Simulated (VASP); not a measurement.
# SiBr (P6/mmm) in VASP: further runs

The runs below take SiBr through single point, relaxation of cell and atoms, with PBE.

All numbers are computed with VASP 6.6.1; they aren't measurements. Logs are shortened: lines on timing, memory, paths and dates and some standing lists are left out, and cuts for length are marked.

### 1 The cell of the first run

Symmetry: P6/mmm, No. 191, hexagonal system. The conventional cell has a = 4.561 Å, b = 4.561 Å, c = 5.581 Å, α = 90.00°, β = 90.00°, γ = 120.00°. Si (site symmetry -6m2) has 3 Si at 2.63 Å and 2 Br at 2.79 Å within 3.5 Å. Within 3.5 Å of Br (site symmetry -6m2) lie 3 Br at 2.63 Å and 2 Si at 2.79 Å.

The cell was generated, and may not be a known phase.

### 2 Single point, PBE

File INCAR:

```
SYSTEM = SiBr
ALGO = Normal
EDIFF = 1E-6
ENCUT = 520
GGA = PE
ISIF = 2
ISMEAR = 0
LASPH = .TRUE.
LCHARG = .FALSE.
LREAL = .FALSE.
LWAVE = .FALSE.
NBANDS = 19
NELM = 80
PREC = Accurate
SIGMA = 0.1
```

File KPOINTS:

```
k-points
0
G
  6 6 4
  0 0 0
```

File POSCAR:

```
SiBr
1.0
    4.5611309800      0.0000000000      0.0000000000
   -2.2805654900      3.9500553000      0.0000000000
    0.0000000000      0.0000000000      5.5811817000
Si Br
2 2
Direct
    0.3333333300      0.6666666700      0.0000000000
    0.6666666700      0.3333333300      0.0000000000
    0.3333333300      0.6666666700      0.5000000000
    0.6666666700      0.3333333300      0.5000000000
```

Potentials or basis: VASP PAW PBE potentials, release 64 (Si, Br).

Run with:

```bash
$ cat potpaw_PBE.64/Si/POTCAR potpaw_PBE.64/Br/POTCAR > POTCAR
$ mpirun -np 1 vasp_std > vasp.out
```

OUTCAR:

```text
SYSTEM = SiBr
   EDIFF = 1E-6
   ENCUT = 520
   GGA = PE
   ISIF = 2
   ISMEAR = 0
   LASPH = .TRUE.
   LREAL = .FALSE.
   NELM = 80
   PREC = Accurate

 ion  position               nearest neighbor table
   1  0.333  0.667  0.000-   2 2.63   2 2.63   2 2.63   3 2.79   3 2.79
   2  0.667  0.333  0.000-   1 2.63   1 2.63   1 2.63   4 2.79   4 2.79
   3  0.333  0.667  0.500-   4 2.63   4 2.63   4 2.63   1 2.79   1 2.79
   4  0.667  0.333  0.500-   3 2.63   3 2.63   3 2.63   2 2.79   2 2.79

  LATTYP: Found a hexagonal cell.
 ALAT       =     4.5611309800
 C/A-ratio  =     1.2236398657

  Lattice vectors:

 A1 = (   4.5611309800,   0.0000000000,   0.0000000000)
 A2 = (  -2.2805654900,   3.9500553000,   0.0000000000)
 A3 = (   0.0000000000,   0.0000000000,   5.5811817000)

Analysis of symmetry for initial positions (statically):
=====================================================================
 Subroutine PRICEL returns:
 Original cell was already a primitive cell.

 Routine SETGRP: Setting up the symmetry group for a
 hexagonal supercell.

 Subroutine GETGRP returns: Found 24 space group operations
 (whereof 24 operations were pure point group operations)
 out of a pool of 24 trial point group operations.

The static configuration has the point symmetry D_6h.

Analysis of symmetry for dynamics (positions and initial velocities):
=====================================================================
 Subroutine PRICEL returns:
 Original cell was already a primitive cell.

 Routine SETGRP: Setting up the symmetry group for a
 hexagonal supercell.

 Subroutine GETGRP returns: Found 24 space group operations
 (whereof 24 operations were pure point group operations)
 out of a pool of 24 trial point group operations.

The dynamic configuration has the point symmetry D_6h.

 Subroutine INISYM returns: Found 24 space group operations
 (whereof 24 operations are pure point group operations),
 and found     1 'primitive' translations

----------------------------------------------------------------------------------------

                                     Primitive cell

  volume of cell :     100.5546

  direct lattice vectors                    reciprocal lattice vectors
     4.561130980  0.000000000  0.000000000     0.219243868  0.126580506  0.000000000
    -2.280565490  3.950055300  0.000000000     0.000000000  0.253161013  0.000000000
     0.000000000  0.000000000  5.581181700     0.000000000  0.000000000  0.179173525

  length of vectors
     4.561130980  4.561130981  5.581181700     0.253161013  0.253161013  0.179173525

  position of ions in fractional coordinates (direct lattice)
     0.333333330  0.666666670  0.000000000
     0.666666670  0.333333330  0.000000000
     0.333333330  0.666666670  0.500000000
     0.666666670  0.333333330  0.500000000

  ion indices of the primitive-cell ions
   primitive index   ion index
                 1           1
                 2           2
                 3           3
                 4           4

----------------------------------------------------------------------------------------

 KPOINTS: k-points

Automatic generation of k-mesh.
 Grid dimensions read from file:
 generate k-points for:    6    6    4

 Generating k-lattice:

  Cartesian coordinates                     Fractional coordinates (reciprocal lattice)
     0.036540645  0.021096751  0.000000000     0.166666667  0.000000000  0.000000000
     0.000000000  0.042193502  0.000000000     0.000000000  0.166666667  0.000000000
     0.000000000  0.000000000  0.044793381     0.000000000  0.000000000  0.250000000

  Length of vectors
     0.042193502  0.042193502  0.044793381

  Shift w.r.t. Gamma in fractional coordinates (k-lattice)
     0.000000000  0.000000000  0.000000000

 Subroutine IBZKPT returns following result:
 ===========================================

 Found     21 irreducible k-points:

 Following reciprocal coordinates:
            Coordinates               Weight
  0.000000  0.000000  0.000000      1.000000
  0.166667  0.000000  0.000000      6.000000
  0.333333  0.000000  0.000000      6.000000
  0.500000 -0.000000  0.000000      3.000000
  0.166667  0.166667  0.000000      6.000000
  0.333333  0.166667  0.000000     12.000000
[... 13 lines left out ...]
  0.333333  0.166667  0.500000     12.000000
  0.333333  0.333333  0.500000      2.000000
   k-points           NKPTS =     21   k-points in BZ     NKDIM =     21   number of bands    NBANDS=     19
   number of dos      NEDOS =    301   number of ions     NIONS =      4
   total plane-waves  NPLWV =  54432
   dimension x,y,z NGX =    36 NGY =   36 NGZ =   42
   dimension x,y,z NGXF=    72 NGYF=   72 NGZF=   84
   ions per type =               2   2
   NGX,Y,Z   is equivalent  to a cutoff of  13.12, 13.12, 12.51 a.u.
   NGXF,Y,Z  is equivalent  to a cutoff of  26.24, 26.24, 25.02 a.u.
 SYSTEM =  SiBr
   PREC   = accura    normal or accurate (medium, high low for compatibility)
   ISTART =      0    job   : 0-new  1-cont  2-samecut
   ICHARG =      2    charge: 1-file 2-atom 10-const
   ISPIN  =      1    spin polarized calculation?
   LNONCOLLINEAR =      F non collinear calculations
   LSORBIT =      F    spin-orbit coupling
   LASPH  =      T    aspherical Exc in radial PAW
   ENCUT  =  520.0 eV  38.22 Ry    6.18 a.u.   8.48  8.48 10.38*2*pi/ulx,y,z
   NELM   =     80;   NELMIN=  2; NELMDL= -5     # of ELM steps
   EDIFF  = 0.1E-05   stopping-criterion for ELM
   LREAL  =      F    real-space projection
   EDIFFG = 0.1E-04   stopping-criterion for IOM
   NSW    =      0    number of steps for IOM
   IBRION =     -1    ionic relax: 0-MD 1-quasi-New 2-CG
   NFREE  =      0    steps in history (QN), initial steepest desc. (CG)
   ISIF   =      2    stress and relaxation
   ISYM   =      2    0-nonsym 1-usesym 2-fastsym
   POTIM  = 0.5000    time-step for ionic-motion
   TEBEG  =    0.0;   TEEND  =   0.0 temperature during run
   PSTRESS=    0.0 pullay stress
   NELECT =      22.0000    total number of electrons
   NUPDOWN=      -1.0000    fix difference up-down
   EMIN   =  10.00;   EMAX   =-10.00  energy-range for DOS
   EFERMI =   0.00;   METHOD = LEGACY
   ISMEAR =     0;   SIGMA  =   0.10  broadening in eV -4-tet -1-fermi 0-gaus
   EFERMI_NEDOS =   21; number of points for ismear=-14 and -15
   IALGO  =     38    algorithm
   IMIX   =      4    mixing-type and parameters
     AMIX     =   0.40;   BMIX     =  1.00
     AMIX_MAG =   1.60;   BMIX_MAG =  1.00
  volume/ion in A,a.u.               =      25.14       169.64
  Fermi-wavevector in a.u.,A,eV,Ry     =   0.986465  1.864149 13.240014  0.973114
  Thomas-Fermi vector in A             =   2.117848
   LORBIT       =      0    0 simple, 1 ext, 2 COOP (PROOUT), +10 PAW based schemes
   GGA     = PE    functional components
   LHFCALC =     F    Hartree Fock is set to
   AEXX    =    0.0000 exact exchange contribution
   IVDW    =     0    specifies the selected vdW correction
   LEPSILON=     F    determine dielectric tensor
   LRPA    =     F    only Hartree local field effects (RPA)
 non-spin polarized calculation
 Gauss-broadening in eV      SIGMA  =   0.10
  energy-cutoff  :      520.00
  volume of cell :      100.55
 maximum number of plane-waves:      2739
 NGX is ok and might be reduce to    36

 number of electron      21.9999998 magnetization

 Free energy of the ion-electron system (eV)
  ---------------------------------------------------
  ext. energy  EPLUGINS =         0.00000000
  ---------------------------------------------------
  free energy    TOTEN  =       -11.33550061 eV

  energy without entropy =      -11.32921156  energy(sigma->0) =      -11.33235609

 E-fermi :   4.1685     XC(G=0):  -8.8389

 val. band max:        4.1583009620   @ k =   0.3333   0.0000   0.2500
 cond. band min:       4.2623756776   @ k =   0.5000  -0.0000   0.0000
 fundamental gap:      0.1040747155
 Fermi energy:         4.1684731929

 k-point     1 :       0.0000    0.0000    0.0000
  band No.  band energies     occupation
      1     -13.6264      2.00000
      2      -9.9782      2.00000
      3      -5.3335      2.00000
      4      -2.8760      2.00000
      5      -1.8631      2.00000
      6      -1.8631      2.00000
[... 11 lines left out ...]
     18       9.3446      0.00000
     19      10.6468      0.00000

 k-point     2 :       0.1667    0.0000    0.0000
  band No.  band energies     occupation
      1     -13.4727      2.00000
      2     -10.3140      2.00000
      3      -5.1253      2.00000
      4      -2.7171      2.00000
      5      -2.0508      2.00000
      6      -1.5842      2.00000
[... 11 lines left out ...]
     18      10.0389      0.00000
     19      10.6079      0.00000

 k-point     3 :       0.3333    0.0000    0.0000
  band No.  band energies     occupation
      1     -13.0537      2.00000
      2     -11.0582      2.00000
      3      -4.5388      2.00000
      4      -2.3611      2.00000
      5      -2.2854      2.00000
      6      -1.7430      2.00000
[... 11 lines left out ...]
     18      10.1347      0.00000
     19      10.9008      0.00000

 k-point     4 :       0.5000   -0.0000    0.0000
  band No.  band energies     occupation
      1     -12.6887      2.00000
      2     -11.5705      2.00000
      3      -3.9775      2.00000
      4      -2.5886      2.00000
      5      -2.4940      2.00000
      6      -1.9083      2.00000
[... 11 lines left out ...]
     18       9.8644      0.00000
     19      10.3222      0.00000

 k-point     5 :       0.1667    0.1667    0.0000
  band No.  band energies     occupation
      1     -13.1807      2.00000
      2     -10.8529      2.00000
      3      -4.7226      2.00000
      4      -2.4168      2.00000
      5      -2.4166      2.00000
      6      -1.3614      2.00000
[... 11 lines left out ...]
     18      10.8105      0.00000
     19      10.9305      0.00000

 k-point     6 :       0.3333    0.1667    0.0000
  band No.  band energies     occupation
      1     -12.6932      2.00000
      2     -11.5621      2.00000
      3      -4.0182      2.00000
      4      -2.7689      2.00000
      5      -2.4224      2.00000
      6      -1.9185      2.00000
[... 11 lines left out ...]
     18      10.8190      0.00000
     19      10.8279      0.00000

 k-point     7 :       0.3333    0.3333    0.0000
  band No.  band energies     occupation
      1     -12.1606      2.00000
      2     -12.1606      2.00000
      3      -3.2600      2.00000
      4      -3.2600      2.00000
      5      -3.0100      2.00000
      6      -1.3915      2.00000
[... 11 lines left out ...]
     18      11.0012      0.00000
     19      12.3868      0.00000

 k-point     8 :       0.0000    0.0000    0.2500
  band No.  band energies     occupation
      1     -13.6069      2.00000
      2      -9.9681      2.00000
      3      -5.9030      2.00000
      4      -1.8193      2.00000
      5      -1.8193      2.00000
      6      -1.6361      2.00000
[... 190 lines left out ...]
 k-point    17 :       0.3333    0.0000    0.5000
  band No.  band energies     occupation
      1     -13.0170      2.00000
      2     -11.0307      2.00000
      3      -5.5190      2.00000
      4      -2.7564      2.00000
      5      -2.2575      2.00000
      6      -0.9637      2.00000
[... 11 lines left out ...]
     18      11.3483      0.00000
     19      12.3852      0.00000

 k-point    18 :       0.5000   -0.0000    0.5000
  band No.  band energies     occupation
      1     -12.6538      2.00000
      2     -11.5399      2.00000
      3      -4.9949      2.00000
      4      -3.5873      2.00000
      5      -2.3875      2.00000
      6      -0.7917      2.00000
[... 11 lines left out ...]
     18      11.1199      0.00000
     19      11.3026      0.00000

 k-point    19 :       0.1667    0.1667    0.5000
  band No.  band energies     occupation
      1     -13.1434      2.00000
      2     -10.8268      2.00000
      3      -5.6939      2.00000
      4      -2.3879      2.00000
      5      -2.3071      2.00000
      6      -0.8546      2.00000
[... 11 lines left out ...]
     18      11.9036      0.00000
     19      12.0024      0.00000

 k-point    20 :       0.3333    0.1667    0.5000
  band No.  band energies     occupation
      1     -12.6581      2.00000
      2     -11.5320      2.00000
      3      -5.0248      2.00000
      4      -3.5029      2.00000
      5      -2.6346      2.00000
      6      -0.1800      2.00000
[... 11 lines left out ...]
     18      10.7053      0.00000
     19      11.3165      0.00000

 k-point    21 :       0.3333    0.3333    0.5000
  band No.  band energies     occupation
      1     -12.1279      2.00000
      2     -12.1279      2.00000
      3      -4.3064      2.00000
      4      -4.3064      2.00000
      5      -2.8701      2.00000
      6       0.4196      2.00000
[... 11 lines left out ...]
     18      10.9550      0.00000
     19      11.3318      0.00000

------------------------ aborting loop because EDIFF is reached ----------------------------------------

  FORCE on cell =-STRESS in cart. coord.  units (eV):
  Direction    XX          YY          ZZ          XY          YZ          ZX
  --------------------------------------------------------------------------------------
  -------------------------------------------------------------------------------------
  Total        5.2818170      5.2818170     -2.9871863      0.0000000      0.0000000      0.0000000
  in kB       84.1573504     84.1573504    -47.5960609      0.0000000      0.0000000      0.0000000
  external PRESSURE =      40.2395466 kB  Pullay stress =       0.0000000 kB

 VOLUME and BASIS-vectors are now :
 -----------------------------------------------------------------------------
  energy-cutoff  :      520.00
  volume of cell :      100.55
      direct lattice vectors                 reciprocal lattice vectors
     4.561130980  0.000000000  0.000000000     0.219243868  0.126580506  0.000000000
    -2.280565490  3.950055300  0.000000000     0.000000000  0.253161013  0.000000000
     0.000000000  0.000000000  5.581181700     0.000000000  0.000000000  0.179173525

 POSITION                                       TOTAL-FORCE (eV/Angst)
 -----------------------------------------------------------------------------------
     -0.00000      2.63337      0.00000         0.000000     -0.000000      0.000000
      2.28057      1.31669      0.00000        -0.000000      0.000000     -0.000000
     -0.00000      2.63337      2.79059         0.000000     -0.000000     -0.000000
      2.28057      1.31669      2.79059        -0.000000      0.000000      0.000000
 -----------------------------------------------------------------------------------
    total drift:                                0.000000     -0.000000      0.000000

  FREE ENERGIE OF THE ION-ELECTRON SYSTEM (eV)
  ---------------------------------------------------
  free  energy   TOTEN  =       -11.3355006117 eV

  energy  without entropy=      -11.3292115634  energy(sigma->0) =      -11.33235609
```

Run time: 14 s. Hardware: 1 thread of Intel Xeon 6975P-C (Granite Rapids), shared host; peak memory 0.23 GiB.

What came out:

| Property | Result |
| --- | --- |
| Free energy | -11.3355 eV |
| Pressure | 4.0 GPa |
| Band gap on the k mesh | zero (bands 11 and 12 overlap by 2.77 eV) |

Caveat: the stress differs along the axes, from -5 to 8 GPa.

### 3 Single point, PBE

This run uses another cell than the first one, of 30.20 Å³/atom.

File INCAR:

```
SYSTEM = SiBr
PREC = Accurate
ENCUT = 520
EDIFF = 1E-7
ISMEAR = 0
SIGMA = 0.1
LREAL = .FALSE.
LASPH = .TRUE.
NELM = 60
ALGO = Normal
ISIF = 2
LWAVE = .FALSE.
LCHARG = .TRUE.
GGA = PE
LELF = .TRUE.
LVHAR = .TRUE.
NBANDS = 19
```

File KPOINTS:

```
Automatic mesh
0
G
  6 6 4
  0 0 0
```

File POSCAR:

```
SiBr
1.0
    5.2994023689      0.0000000000      0.0000000000
   -2.6497011845      4.5894170764      0.0000000000
    0.0000000000      0.0000000000      4.9670833221
Si Br
2 2
Direct
    0.3333333333      0.6666666667      0.0000000000
    0.6666666667      0.3333333333      0.0000000000
    0.3333333333      0.6666666667      0.5000000000
    0.6666666667      0.3333333333      0.5000000000
```

Potentials or basis: VASP PAW PBE potentials, release 64 (Si, Br).

Run with:

```bash
$ cat potpaw_PBE.64/Si/POTCAR potpaw_PBE.64/Br/POTCAR > POTCAR
$ mpirun -np 1 vasp_std > vasp.out
```

Wall time 24 s (1 thread of Intel Xeon 6975P-C (Granite Rapids), shared host); peak memory 0.24 GiB.

Results (log left out):

| Quantity | Value |
| --- | --- |
| Free energy | -12.1221 eV |
| Pressure | 0.1 GPa |
| Band gap on the k mesh | zero (bands 11 and 12 overlap by 0.71 eV) |

Stress tensor (GPa, compression positive):
```
 0.39  0.00  0.00
 0.00  0.39  0.00
 0.00  0.00 -0.33
```

Levels at points of the mesh, in eV from the Fermi level:
| k point | band 9 | band 10 | band 11 | band 12 | band 13 | band 14 |
| --- | --- | --- | --- | --- | --- | --- |
| (0.00, 0.00, 0.00) | -1.57 | -1.57 | 0.26 | 0.26 | 3.17 | 3.17 |
| (0.50, 0.00, 0.00) | -1.70 | -0.69 | -0.17 | 1.10 | 4.04 | 4.92 |
| (0.00, 0.00, 0.50) | -1.16 | -1.09 | -1.09 | 1.17 | 1.41 | 2.03 |
| (0.50, 0.00, 0.50) | -1.19 | -0.80 | -0.51 | 1.14 | 1.78 | 2.44 |

(Continued in part 2 of 2.)

The gap in the log of VASP goes by the Fermi energy; the results here count the filled bands.